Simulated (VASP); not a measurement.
# GeN (Cmme) in VASP: single point with PBE

Aim: the single point of GeN with PBE.

Program: VASP 6.6.1. These are calculated values, not measurements. Logs are shortened: lines on timing, memory, paths and dates and some standing lists are left out, and cuts for length are marked.

## Step 1: The cell of the first run

The typed cell holds 4 atoms: a = 4.418 Å, b = 3.723 Å, c = 3.723 Å, α = 89.94°, β = 90.00°, γ = 90.00°.

The cell was generated, and may not be a known phase.

## Step 2: Single point, PBE

Contents of INCAR:

```
SYSTEM = GeN
ALGO     = Normal         ! electronic algorithm
EDIFF    = 1E-6           ! SCF threshold, eV
ENCUT    = 600            ! plane-wave cutoff, eV
GGA      = PE             ! functional
GGA_COMPAT= .FALSE.      
ISIF     = 2              ! what is computed and relaxed
ISMEAR   = 0              ! smearing method
LASPH    = .TRUE.         ! aspherical terms in the spheres
LCHARG   = .TRUE.         ! write CHGCAR
LELF     = .TRUE.         ! ELF
LREAL    = .FALSE.        ! projectors in reciprocal space
LVHAR    = .TRUE.       
LWAVE    = .FALSE.        ! write WAVECAR
NBANDS   = 27             ! bands
NELM     = 120            ! most SCF steps
PREC     = Accurate       ! precision mode
SIGMA    = 0.2            ! smearing width, eV
```

Contents of KPOINTS:

```
k-points
0
G
  5 5 5
  0 0 0
```

Contents of POSCAR:

```
GeN
1.0
    4.4179213590      0.0000000000      0.0000000000
    0.0000000000      2.6312264610      2.6341446082
    0.0000000000     -2.6312264610      2.6341446082
Ge N
2 2
Direct
    0.8190875688      0.3407491249      0.8407491249
    0.1809124312      0.8407491249      0.3407491249
    0.0000000000      0.8407480451      0.8407480451
    0.0000000000      0.3407480451      0.3407480451
```

Potentials or basis: VASP PAW PBE potentials, release 64 (Ge_d, N).

Started as:

```sh
cat potpaw_PBE.64/Ge_d/POTCAR potpaw_PBE.64/N/POTCAR > POTCAR
mpirun -np 1 vasp_std > vasp.out
```

OUTCAR:

```text
SYSTEM = GeN
   EDIFF = 1E-6
   ENCUT = 600
   GGA = PE
   ISIF = 2
   ISMEAR = 0
   LASPH = .TRUE.
   LREAL = .FALSE.
   NELM = 120
   PREC = Accurate

 ion  position               nearest neighbor table
   1  0.819  0.341  0.841-   3 2.03   4 2.03   4 2.03   3 2.03
   2  0.181  0.841  0.341-   3 2.03   4 2.03   3 2.03   4 2.03
   3  0.000  0.841  0.841-   1 2.03   2 2.03   1 2.03   2 2.03
   4  0.000  0.341  0.341-   1 2.03   2 2.03   2 2.03   1 2.03

  LATTYP: Found a base centered orthorhombic cell.
 ALAT       =     5.2624529220
 B/A-ratio  =     1.0011090445
 C/A-ratio  =     0.8395175072

  Lattice vectors:

 A1 = (   0.0000000000,   2.6312264610,  -2.6341446082)
 A2 = (   0.0000000000,   2.6312264610,   2.6341446082)
 A3 = (   4.4179213590,   0.0000000000,   0.0000000000)

Analysis of symmetry for initial positions (statically):
=====================================================================
 Subroutine PRICEL returns:
 Original cell was already a primitive cell.

 Routine SETGRP: Setting up the symmetry group for a
 base centered orthorhombic supercell.

 Subroutine GETGRP returns: Found  8 space group operations
 (whereof  2 operations were pure point group operations)
 out of a pool of  8 trial point group operations.

The static configuration has the point symmetry C_2 .
 The point group associated with its full space group is D_2h.

Analysis of symmetry for dynamics (positions and initial velocities):
=====================================================================
 Subroutine PRICEL returns:
 Original cell was already a primitive cell.

 Routine SETGRP: Setting up the symmetry group for a
 base centered orthorhombic supercell.

 Subroutine GETGRP returns: Found  8 space group operations
 (whereof  2 operations were pure point group operations)
 out of a pool of  8 trial point group operations.

The dynamic configuration has the point symmetry C_2 .
 The point group associated with its full space group is D_2h.

 Subroutine INISYM returns: Found  8 space group operations
 (whereof  2 operations are pure point group operations),
 and found     1 'primitive' translations

----------------------------------------------------------------------------------------

                                     Primitive cell

  volume of cell :      61.2415

  direct lattice vectors                    reciprocal lattice vectors
     4.417921359  0.000000000  0.000000000     0.226350792  0.000000000  0.000000000
     0.000000000  2.631226461  2.634144608     0.000000000  0.190025453  0.189814940
     0.000000000 -2.631226461  2.634144608     0.000000000 -0.190025453  0.189814940

  length of vectors
     4.417921359  3.723180160  3.723180160     0.226350792  0.268587759  0.268587759

  position of ions in fractional coordinates (direct lattice)
     0.819087569  0.340749125  0.840749125
     0.180912431  0.840749125  0.340749125
     0.000000000  0.840748045  0.840748045
     0.000000000  0.340748045  0.340748045

  ion indices of the primitive-cell ions
   primitive index   ion index
                 1           1
                 2           2
                 3           3
                 4           4

----------------------------------------------------------------------------------------

 KPOINTS: k-points

Automatic generation of k-mesh.
 Grid dimensions read from file:
 generate k-points for:    5    5    5

 Generating k-lattice:

  Cartesian coordinates                     Fractional coordinates (reciprocal lattice)
     0.045270158  0.000000000  0.000000000     0.200000000  0.000000000  0.000000000
     0.000000000  0.038005091  0.037962988     0.000000000  0.200000000  0.000000000
     0.000000000 -0.038005091  0.037962988     0.000000000  0.000000000  0.200000000

  Length of vectors
     0.045270158  0.053717552  0.053717552

  Shift w.r.t. Gamma in fractional coordinates (k-lattice)
     0.000000000  0.000000000  0.000000000

 Subroutine IBZKPT returns following result:
 ===========================================

 Found     27 irreducible k-points:

 Following reciprocal coordinates:
            Coordinates               Weight
  0.000000  0.000000  0.000000      1.000000
  0.200000  0.000000  0.000000      2.000000
  0.400000  0.000000  0.000000      2.000000
  0.000000  0.200000  0.000000      4.000000
  0.200000  0.200000  0.000000      8.000000
  0.400000  0.200000  0.000000      8.000000
[... 16 lines left out ...]
  0.200000  0.400000  0.400000      4.000000
  0.400000  0.400000  0.400000      4.000000
 [... further k-points ...]
   k-points           NKPTS =     27   k-points in BZ     NKDIM =     27   number of bands    NBANDS=     27
   number of dos      NEDOS =    301   number of ions     NIONS =      4
   total plane-waves  NPLWV =  32400
   dimension x,y,z NGX =    36 NGY =   30 NGZ =   30
   dimension x,y,z NGXF=    72 NGYF=   60 NGZF=   60
   ions per type =               2   2
   NGX,Y,Z   is equivalent  to a cutoff of  13.55, 13.40, 13.40 a.u.
   NGXF,Y,Z  is equivalent  to a cutoff of  27.09, 26.79, 26.79 a.u.
 SYSTEM =  GeN
   PREC   = accura    normal or accurate (medium, high low for compatibility)
   ISTART =      0    job   : 0-new  1-cont  2-samecut
   ICHARG =      2    charge: 1-file 2-atom 10-const
   ISPIN  =      1    spin polarized calculation?
   LNONCOLLINEAR =      F non collinear calculations
   LSORBIT =      F    spin-orbit coupling
   LASPH  =      T    aspherical Exc in radial PAW
   ENCUT  =  600.0 eV  44.10 Ry    6.64 a.u.   8.82  7.44  7.44*2*pi/ulx,y,z
   NELM   =    120;   NELMIN=  2; NELMDL= -5     # of ELM steps
   EDIFF  = 0.1E-05   stopping-criterion for ELM
   LREAL  =      F    real-space projection
   EDIFFG = 0.1E-04   stopping-criterion for IOM
   NSW    =      0    number of steps for IOM
   IBRION =     -1    ionic relax: 0-MD 1-quasi-New 2-CG
   NFREE  =      0    steps in history (QN), initial steepest desc. (CG)
   ISIF   =      2    stress and relaxation
   ISYM   =      2    0-nonsym 1-usesym 2-fastsym
   POTIM  = 0.5000    time-step for ionic-motion
   TEBEG  =    0.0;   TEEND  =   0.0 temperature during run
   PSTRESS=    0.0 pullay stress
   NELECT =      38.0000    total number of electrons
   NUPDOWN=      -1.0000    fix difference up-down
   EMIN   =  10.00;   EMAX   =-10.00  energy-range for DOS
   EFERMI =   0.00;   METHOD = LEGACY
   ISMEAR =     0;   SIGMA  =   0.20  broadening in eV -4-tet -1-fermi 0-gaus
   EFERMI_NEDOS =   21; number of points for ismear=-14 and -15
   IALGO  =     38    algorithm
   IMIX   =      4    mixing-type and parameters
     AMIX     =   0.40;   BMIX     =  1.00
     AMIX_MAG =   1.60;   BMIX_MAG =  1.00
  volume/ion in A,a.u.               =      15.31       103.32
  Fermi-wavevector in a.u.,A,eV,Ry     =   1.396328  2.638677 26.527710  1.949732
  Thomas-Fermi vector in A             =   2.519693
   LORBIT       =      0    0 simple, 1 ext, 2 COOP (PROOUT), +10 PAW based schemes
   GGA     = PE    functional components
   LHFCALC =     F    Hartree Fock is set to
   AEXX    =    0.0000 exact exchange contribution
   IVDW    =     0    specifies the selected vdW correction
   LEPSILON=     F    determine dielectric tensor
   LRPA    =     F    only Hartree local field effects (RPA)
 non-spin polarized calculation
 Gauss-broadening in eV      SIGMA  =   0.20
  energy-cutoff  :      600.00
  volume of cell :       61.24
 maximum number of plane-waves:      2078
 NGX is ok and might be reduce to    36

 number of electron      38.0000015 magnetization

 Free energy of the ion-electron system (eV)
  ---------------------------------------------------
  ext. energy  EPLUGINS =         0.00000000
  ---------------------------------------------------
  free energy    TOTEN  =       -23.12883872 eV

  energy without entropy =      -23.09366774  energy(sigma->0) =      -23.11125323

 E-fermi :   4.1592     XC(G=0): -10.2123

 val. band max:        4.1528146292   @ k =   0.2000   0.0000   0.0000
 cond. band min:       4.2424186872   @ k =   0.0000   0.4000   0.4000
 fundamental gap:      0.0896040580
 Fermi energy:         4.1591921703

 k-point     1 :       0.0000    0.0000    0.0000
  band No.  band energies     occupation
      1     -20.1008      2.00000
      2     -20.0627      2.00000
      3     -20.0622      2.00000
      4     -20.0617      2.00000
      5     -20.0440      2.00000
      6     -20.0076      2.00000
[... 19 lines left out ...]
     26      12.1147      0.00000
     27      14.3827      0.00000

 k-point     2 :       0.2000    0.0000    0.0000
  band No.  band energies     occupation
      1     -20.1001      2.00000
      2     -20.0617      2.00000
      3     -20.0611      2.00000
      4     -20.0607      2.00000
      5     -20.0443      2.00000
      6     -20.0090      2.00000
[... 19 lines left out ...]
     26      13.5281      0.00000
     27      13.9060      0.00000

 k-point     3 :       0.4000    0.0000    0.0000
  band No.  band energies     occupation
      1     -20.0990      2.00000
      2     -20.0598      2.00000
      3     -20.0592      2.00000
      4     -20.0588      2.00000
      5     -20.0450      2.00000
      6     -20.0114      2.00000
[... 19 lines left out ...]
     26      14.8293      0.00000
     27      14.8330      0.00000

 k-point     4 :       0.0000    0.2000    0.0000
  band No.  band energies     occupation
      1     -20.0992      2.00000
      2     -20.0597      2.00000
      3     -20.0570      2.00000
      4     -20.0528      2.00000
      5     -20.0421      2.00000
      6     -20.0198      2.00000
[... 19 lines left out ...]
     26      12.2833      0.00000
     27      14.9615      0.00000

 k-point     5 :       0.2000    0.2000    0.0000
  band No.  band energies     occupation
      1     -20.0987      2.00000
      2     -20.0591      2.00000
      3     -20.0560      2.00000
      4     -20.0530      2.00000
      5     -20.0414      2.00000
      6     -20.0212      2.00000
[... 19 lines left out ...]
     26      13.4053      0.00000
     27      14.6996      0.00000

 k-point     6 :       0.4000    0.2000    0.0000
  band No.  band energies     occupation
      1     -20.0980      2.00000
      2     -20.0580      2.00000
      3     -20.0543      2.00000
      4     -20.0534      2.00000
      5     -20.0400      2.00000
      6     -20.0235      2.00000
[... 444 lines left out ...]
      1     -20.0969      2.00000
      2     -20.0639      2.00000
      3     -20.0573      2.00000
      4     -20.0391      2.00000
      5     -20.0323      2.00000
      6     -20.0256      2.00000
[... 19 lines left out ...]
     26      13.8414      0.00000
     27      15.4479      0.00000

 k-point    22 :       0.0000    0.4000    0.4000
  band No.  band energies     occupation
      1     -20.0992      2.00000
      2     -20.0947      2.00000
      3     -20.0386      2.00000
      4     -20.0329      2.00000
      5     -20.0058      2.00000
      6     -19.9993      2.00000
[... 19 lines left out ...]
     26      13.1440      0.00000
     27      13.8481      0.00000

 k-point    23 :       0.2000    0.4000    0.4000
  band No.  band energies     occupation
      1     -20.0979      2.00000
      2     -20.0936      2.00000
      3     -20.0381      2.00000
      4     -20.0326      2.00000
      5     -20.0076      2.00000
      6     -20.0013      2.00000
[... 19 lines left out ...]
     26      13.3655      0.00000
     27      13.3822      0.00000

 k-point    24 :       0.4000    0.4000    0.4000
  band No.  band energies     occupation
      1     -20.0958      2.00000
      2     -20.0917      2.00000
      3     -20.0373      2.00000
      4     -20.0322      2.00000
      5     -20.0105      2.00000
      6     -20.0046      2.00000
[... 19 lines left out ...]
     26      13.4416      0.00000
     27      15.2344      0.00000

 [... further k-points ...]
[... 5 lines left out ...]
  --------------------------------------------------------------------------------------
  -------------------------------------------------------------------------------------
  Total       -0.1035806      0.0640038     -0.0051062      0.0000000     -0.0000000      0.0000000
  in kB       -2.7098379      1.6744446     -0.1335867      0.0000000     -0.0000000      0.0000000
  external PRESSURE =      -0.3896600 kB  Pullay stress =       0.0000000 kB

 VOLUME and BASIS-vectors are now :
 -----------------------------------------------------------------------------
  energy-cutoff  :      600.00
  volume of cell :       61.24
      direct lattice vectors                 reciprocal lattice vectors
     4.417921359  0.000000000  0.000000000     0.226350792  0.000000000  0.000000000
     0.000000000  2.631226461  2.634144608     0.000000000  0.190025453  0.189814940
     0.000000000 -2.631226461  2.634144608     0.000000000 -0.190025453  0.189814940

 POSITION                                       TOTAL-FORCE (eV/Angst)
 -----------------------------------------------------------------------------------
      3.61866     -1.31561      3.11224         0.007147      0.000000      0.000000
      0.79926      1.31561      3.11224        -0.007147      0.000000      0.000000
      0.00000      0.00000      4.42930         0.000000      0.000000     -0.000000
      0.00000      0.00000      1.79516         0.000000      0.000000     -0.000000
 -----------------------------------------------------------------------------------
    total drift:                                0.000000     -0.000006      0.005740

  FREE ENERGIE OF THE ION-ELECTRON SYSTEM (eV)
  ---------------------------------------------------
  free  energy   TOTEN  =       -23.1288387206 eV

  energy  without entropy=      -23.0936677379  energy(sigma->0) =      -23.11125323
```

It took 52 s on 1 thread of Intel Xeon 8481C, shared host; peak memory 0.19 GiB.

Results:

```
Free energy            : -23.1288 eV
Pressure               : 0.0 GPa
Largest force          : 0.007 eV/Å
Band gap on the k mesh : zero (bands 19 and 20 overlap by 0.63 eV)
```

Forces on the atoms (eV/Å):
```
Ge   0.007  0.000  0.000
Ge  -0.007  0.000  0.000
N    0.000  0.000  0.000
N    0.000  0.000  0.000
```

The gap in the log of VASP goes by the Fermi energy; the results here count the filled bands.